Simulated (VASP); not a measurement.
# SiO2 (1T sheet) in VASP: further runs

Runs on SiO2 (1T sheet). Level: PBE. Tasks: single point.

All numbers are computed with VASP 6.6.1; they aren't measurements. Logs are shortened: lines on timing, memory, paths and dates and some standing lists are left out, and cuts for length are marked.

### 1 The cell of the first run

The cell holds a slab with vacuum, 3 atoms: a = 2.698 Å, b = 2.698 Å, c = 27.624 Å, α = 90.00°, β = 90.00°, γ = 120.00°.

### 2 Single point, PBE

The input, INCAR:

```
PREC = Accurate
ENCUT = 520
EDIFF = 1E-6
ISMEAR = 0
SIGMA = 0.02
LREAL = F
LASPH = T
NELM = 100
ALGO = Normal
ISIF = 2
LWAVE = F
LCHARG = T
LDIPOL = T
IDIPOL = 3
DIPOL = 0.5 0.5 0.326
GGA = PE
LELF = T
LVHAR = T
LVACPOTAV = T
NBANDS = 15
```

The input, KPOINTS:

```
regular mesh
0
Gamma
  12 12 1
```

The input, POSCAR:

```
SiO2
1.0
    2.6982476736     -0.0000003356      0.0000000000
   -1.3491235461      2.3367511988      0.0000000000
    0.0000000000      0.0000000000     27.6240575200
Si O
1 2
Direct
    0.3333333333      0.6666666667      0.3258029706
    0.6666666667      0.3333333333      0.3589541818
    0.0000000000      0.0000000000      0.2926517594
```

Potentials or basis: VASP PAW PBE potentials, release 64 (Si, O).

Started as:

```
> cat potpaw_PBE.64/Si/POTCAR potpaw_PBE.64/O/POTCAR > POTCAR
> mpirun -np 1 vasp_std > vasp.out
```

OUTCAR:

```text
PREC = Accurate
   ENCUT = 520
   EDIFF = 1E-6
   ISMEAR = 0
   LREAL = F
   LASPH = T
   NELM = 100
   ISIF = 2
   GGA = PE

 ion  position               nearest neighbor table
   1  0.333  0.667  0.326-   2 1.81   3 1.81   2 1.81   3 1.81   3 1.81   2 1.81
   2  0.667  0.333  0.359-   1 1.81   1 1.81   1 1.81
   3  0.000  0.000  0.293-   1 1.81   1 1.81   1 1.81

  LATTYP: Found a hexagonal cell.
 ALAT       =     2.6982476736
 C/A-ratio  =    10.2377768321

  Lattice vectors:

 A1 = (   2.6982476736,  -0.0000003356,   0.0000000000)
 A2 = (  -1.3491235461,   2.3367511988,   0.0000000000)
 A3 = (   0.0000000000,   0.0000000000,  27.6240575200)

Analysis of symmetry for initial positions (statically):
=====================================================================
 Subroutine PRICEL returns:
 Original cell was already a primitive cell.

 Routine SETGRP: Setting up the symmetry group for a
 hexagonal supercell.

 Subroutine GETGRP returns: Found 12 space group operations
 (whereof  6 operations were pure point group operations)
 out of a pool of 24 trial point group operations.

The static configuration has the point symmetry C_3v.
 The point group associated with its full space group is D_3d.

Analysis of symmetry for dynamics (positions and initial velocities):
=====================================================================
 Subroutine PRICEL returns:
 Original cell was already a primitive cell.

 Routine SETGRP: Setting up the symmetry group for a
 hexagonal supercell.

 Subroutine GETGRP returns: Found 12 space group operations
 (whereof  6 operations were pure point group operations)
 out of a pool of 24 trial point group operations.

The dynamic configuration has the point symmetry C_3v.
 The point group associated with its full space group is D_3d.

 Subroutine INISYM returns: Found 12 space group operations
 (whereof  6 operations are pure point group operations),
 and found     1 'primitive' translations

----------------------------------------------------------------------------------------

                                     Primitive cell

  volume of cell :     174.1734

  direct lattice vectors                    reciprocal lattice vectors
     2.698247674 -0.000000336  0.000000000     0.370610927  0.213972257  0.000000000
    -1.349123546  2.336751199  0.000000000     0.000000053  0.427944606  0.000000000
     0.000000000  0.000000000 27.624057520     0.000000000  0.000000000  0.036200330

  length of vectors
     2.698247674  2.698247674 27.624057520     0.427944606  0.427944606  0.036200330

  position of ions in fractional coordinates (direct lattice)
     0.333333333  0.666666667  0.325802971
     0.666666667  0.333333333  0.358954182
     0.000000000  0.000000000  0.292651759

  ion indices of the primitive-cell ions
   primitive index   ion index
                 1           1
                 2           2
                 3           3

----------------------------------------------------------------------------------------

 KPOINTS: regular mesh

Automatic generation of k-mesh.
 Grid dimensions read from file:
 generate k-points for:   12   12    1

 Generating k-lattice:

  Cartesian coordinates                     Fractional coordinates (reciprocal lattice)
     0.030884244  0.017831021  0.000000000     0.083333333  0.000000000  0.000000000
     0.000000004  0.035662051  0.000000000    -0.000000000  0.083333333  0.000000000
     0.000000000  0.000000000  0.036200330     0.000000000  0.000000000  1.000000000

  Length of vectors
     0.035662051  0.035662051  0.036200330

  Shift w.r.t. Gamma in fractional coordinates (k-lattice)
     0.000000000  0.000000000  0.000000000

 Subroutine IBZKPT returns following result:
 ===========================================

 Found     19 irreducible k-points:

 Following reciprocal coordinates:
            Coordinates               Weight
  0.000000  0.000000  0.000000      1.000000
  0.083333  0.000000  0.000000      6.000000
  0.166667  0.000000  0.000000      6.000000
  0.250000  0.000000  0.000000      6.000000
  0.333333  0.000000  0.000000      6.000000
  0.416667  0.000000  0.000000      6.000000
[... 11 lines left out ...]
  0.333333  0.250000  0.000000     12.000000
  0.333333  0.333333  0.000000      2.000000
   k-points           NKPTS =     19   k-points in BZ     NKDIM =     19   number of bands    NBANDS=     15
   number of dos      NEDOS =    301   number of ions     NIONS =      3
   total plane-waves  NPLWV =  84000
   dimension x,y,z NGX =    20 NGY =   20 NGZ =  210
   dimension x,y,z NGXF=    40 NGYF=   40 NGZF=  420
   ions per type =               1   2
   NGX,Y,Z   is equivalent  to a cutoff of  12.32, 12.32, 12.64 a.u.
   NGXF,Y,Z  is equivalent  to a cutoff of  24.65, 24.65, 25.28 a.u.
 SYSTEM =  unknown system
   PREC   = accura    normal or accurate (medium, high low for compatibility)
   ISTART =      0    job   : 0-new  1-cont  2-samecut
   ICHARG =      2    charge: 1-file 2-atom 10-const
   ISPIN  =      1    spin polarized calculation?
   LNONCOLLINEAR =      F non collinear calculations
   LSORBIT =      F    spin-orbit coupling
   LASPH  =      T    aspherical Exc in radial PAW
   ENCUT  =  520.0 eV  38.22 Ry    6.18 a.u.   5.02  5.02 51.36*2*pi/ulx,y,z
   NELM   =    100;   NELMIN=  2; NELMDL= -5     # of ELM steps
   EDIFF  = 0.1E-05   stopping-criterion for ELM
   LREAL  =      F    real-space projection
   EDIFFG = 0.1E-04   stopping-criterion for IOM
   NSW    =      0    number of steps for IOM
   IBRION =     -1    ionic relax: 0-MD 1-quasi-New 2-CG
   NFREE  =      0    steps in history (QN), initial steepest desc. (CG)
   ISIF   =      2    stress and relaxation
   ISYM   =      2    0-nonsym 1-usesym 2-fastsym
   POTIM  = 0.5000    time-step for ionic-motion
   TEBEG  =    0.0;   TEEND  =   0.0 temperature during run
   PSTRESS=    0.0 pullay stress
   NELECT =      16.0000    total number of electrons
   NUPDOWN=      -1.0000    fix difference up-down
   EMIN   =  10.00;   EMAX   =-10.00  energy-range for DOS
   EFERMI =   0.00;   METHOD = LEGACY
   ISMEAR =     0;   SIGMA  =   0.02  broadening in eV -4-tet -1-fermi 0-gaus
   EFERMI_NEDOS =   21; number of points for ismear=-14 and -15
   IALGO  =     38    algorithm
   IMIX   =      4    mixing-type and parameters
     AMIX     =   0.40;   BMIX     =  1.00
     AMIX_MAG =   1.60;   BMIX_MAG =  1.00
  volume/ion in A,a.u.               =      58.06       391.79
  Fermi-wavevector in a.u.,A,eV,Ry     =   0.738676  1.395896  7.423922  0.545643
  Thomas-Fermi vector in A             =   1.832656
   LORBIT       =      0    0 simple, 1 ext, 2 COOP (PROOUT), +10 PAW based schemes
   GGA     = PE    functional components
   LHFCALC =     F    Hartree Fock is set to
   AEXX    =    0.0000 exact exchange contribution
   IVDW    =     0    specifies the selected vdW correction
   LEPSILON=     F    determine dielectric tensor
   LRPA    =     F    only Hartree local field effects (RPA)
 non-spin polarized calculation
 Gauss-broadening in eV      SIGMA  =   0.02
  energy-cutoff  :      520.00
  volume of cell :      174.17
 maximum number of plane-waves:      4749
 NGX is ok and might be reduce to    20
   NGX =  9   NGY =  9   NGZ =103

 dipolmoment           0.000000      0.000000     -0.000033 electrons x Angstroem

 number of electron      16.0000002 magnetization

 dipolmoment           0.000000      0.000000      0.000002 electrons x Angstroem

 Free energy of the ion-electron system (eV)
  ---------------------------------------------------
  ext. energy  EPLUGINS =         0.00000000
  ---------------------------------------------------
  free energy    TOTEN  =       -22.76417092 eV

  energy without entropy =      -22.76417092  energy(sigma->0) =      -22.76417092

 E-fermi :  -6.7261     XC(G=0):  -2.1068

 val. band max:       -6.8745916909   @ k =   0.1667   0.1667   0.0000
 cond. band min:      -0.3025431755   @ k =   0.0000   0.0000   0.0000
 fundamental gap:      6.5720485154
 Fermi energy:        -6.7261434221

 k-point     1 :       0.0000    0.0000    0.0000
  band No.  band energies     occupation
      1     -27.8894      2.00000
      2     -24.1403      2.00000
      3     -11.3315      2.00000
      4      -8.8223      2.00000
      5      -8.8223      2.00000
      6      -7.7609      2.00000
      7      -7.7609      2.00000
      8      -7.4552      2.00000
      9      -0.3025      0.00000
     10       1.4982      0.00000
     11       1.9153      0.00000
     12       1.9915      0.00000
     13       2.2729      0.00000
     14       2.5594      0.00000
     15       3.1754      0.00000

 k-point     2 :       0.0833    0.0000    0.0000
  band No.  band energies     occupation
      1     -27.7694      2.00000
      2     -24.0928      2.00000
      3     -11.2847      2.00000
      4      -9.5136      2.00000
      5      -9.0032      2.00000
      6      -8.1455      2.00000
      7      -7.7411      2.00000
      8      -7.1975      2.00000
      9       0.1306      0.00000
     10       1.7749      0.00000
     11       2.1712      0.00000
     12       2.1849      0.00000
     13       2.4576      0.00000
     14       2.7515      0.00000
     15       3.3506      0.00000
[... 275 lines left out ...]
      3     -14.5005      2.00000
      4     -12.6287      2.00000
      5     -12.0649      2.00000
      6     -10.3381      2.00000
      7      -7.7787      2.00000
      8      -7.2654      2.00000
      9       3.3742      0.00000
     10       5.9626      0.00000
     11       6.9007      0.00000
     12       7.0789      0.00000
     13       7.7344      0.00000
     14       7.9678      0.00000
     15       8.7305      0.00000

 k-point    19 :       0.3333    0.3333    0.0000
  band No.  band energies     occupation
      1     -24.3288      2.00000
      2     -24.3288      2.00000
      3     -14.5658      2.00000
      4     -12.3785      2.00000
      5     -12.3785      2.00000
      6     -10.7827      2.00000
      7      -7.4704      2.00000
      8      -7.4704      2.00000
      9       3.6644      0.00000
     10       6.9862      0.00000
     11       7.0953      0.00000
     12       7.0953      0.00000
     13       7.3293      0.00000
     14       8.6947      0.00000
     15       8.6948      0.00000

------------------------ aborting loop because EDIFF is reached ----------------------------------------

  FORCE on cell =-STRESS in cart. coord.  units (eV):
  Direction    XX          YY          ZZ          XY          YZ          ZX
  --------------------------------------------------------------------------------------
  -------------------------------------------------------------------------------------
  Total        0.1470784      0.1470784     -0.0280885      0.0000000     -0.0000000      0.0000000
  in kB        1.3529372      1.3529372     -0.2583787      0.0000000     -0.0000000      0.0000000
  external PRESSURE =       0.8158319 kB  Pullay stress =       0.0000000 kB

 VOLUME and BASIS-vectors are now :
 -----------------------------------------------------------------------------
  energy-cutoff  :      520.00
  volume of cell :      174.17
      direct lattice vectors                 reciprocal lattice vectors
     2.698247674 -0.000000336  0.000000000     0.370610927  0.213972257  0.000000000
    -1.349123546  2.336751199  0.000000000     0.000000053  0.427944606  0.000000000
     0.000000000  0.000000000 27.624057520     0.000000000  0.000000000  0.036200330

 POSITION                                       TOTAL-FORCE (eV/Angst)
 -----------------------------------------------------------------------------------
      0.00000      1.55783      9.00000        -0.000000     -0.000000      0.000000
      1.34912      0.77892      9.91577        -0.000000      0.000000      0.013793
      0.00000      0.00000      8.08423         0.000000     -0.000000     -0.013793
 -----------------------------------------------------------------------------------
    total drift:                                0.000000     -0.000000     -0.000165

  FREE ENERGIE OF THE ION-ELECTRON SYSTEM (eV)
  ---------------------------------------------------
  free  energy   TOTEN  =       -22.7641709206 eV

  energy  without entropy=      -22.7641709206  energy(sigma->0) =      -22.76417092

 vacuum level on the upper side and lower side of the slab         2.112         2.112
```

Wall time 40 s (1 thread of Intel Xeon 6975P-C (Granite Rapids), shared host); peak memory 0.29 GiB.

Results:

| Quantity | Value |
| --- | --- |
| Free energy | -22.7642 eV |
| Largest force | 0.014 eV/Å |
| Band gap on the k mesh | 6.57 eV, indirect (least direct gap 7.15 eV) |

Forces on the atoms (eV/Å):
```
Si   0.000  0.000  0.000
O    0.000  0.000  0.014
O    0.000  0.000 -0.014
```

### 3 Single point, PBE

The input, INCAR:

```
SYSTEM = SiO2
PREC = Accurate
ENCUT = 520
EDIFF = 1E-7
ISMEAR = 0
SIGMA = 0.02
LREAL = .FALSE.
LASPH = .TRUE.
NELM = 80
ALGO = Normal
ISIF = 2
LWAVE = .FALSE.
LCHARG = .TRUE.
LDIPOL = .TRUE.
IDIPOL = 3
DIPOL = 0.5 0.5 0.326
GGA = PE
LELF = .TRUE.
LVHAR = .TRUE.
LVACPOTAV = .TRUE.
NBANDS = 15
```

The input, KPOINTS:

```
Automatic mesh
0
G
  12 12 1
  0 0 0
```

POSCAR is that of step 2.

Potentials or basis: VASP PAW PBE potentials, release 64 (Si, O).

Started as:

```
> cat potpaw_PBE.64/Si/POTCAR potpaw_PBE.64/O/POTCAR > POTCAR
> mpirun -np 1 vasp_std > vasp.out
```

Run time: 44 s. Hardware: 1 thread of Intel Xeon 6975P-C (Granite Rapids), shared host; peak memory 0.29 GiB.

It converged, with:

| Property | Result |
| --- | --- |
| Free energy | -22.7642 eV |
| Largest force | 0.014 eV/Å |
| Band gap on the k mesh | 6.57 eV, indirect (least direct gap 7.15 eV) |
| Ionisation potential of the upper face | 8.99 eV |

Forces in eV/Å, atoms in the order of the input:
```
Si   0.000  0.000  0.000
O    0.000  0.000  0.014
O    0.000  0.000 -0.014
```

Levels at points of the mesh, in eV from the valence-band top:
```csv
k point,band 6,band 7,band 8,band 9,band 10,band 11
"(0.00, 0.00, 0.00)",-0.89,-0.89,-0.58,6.57,8.37,8.79
"(0.50, 0.00, 0.00)",-1.61,-1.29,-0.80,8.02,10.40,12.72
```
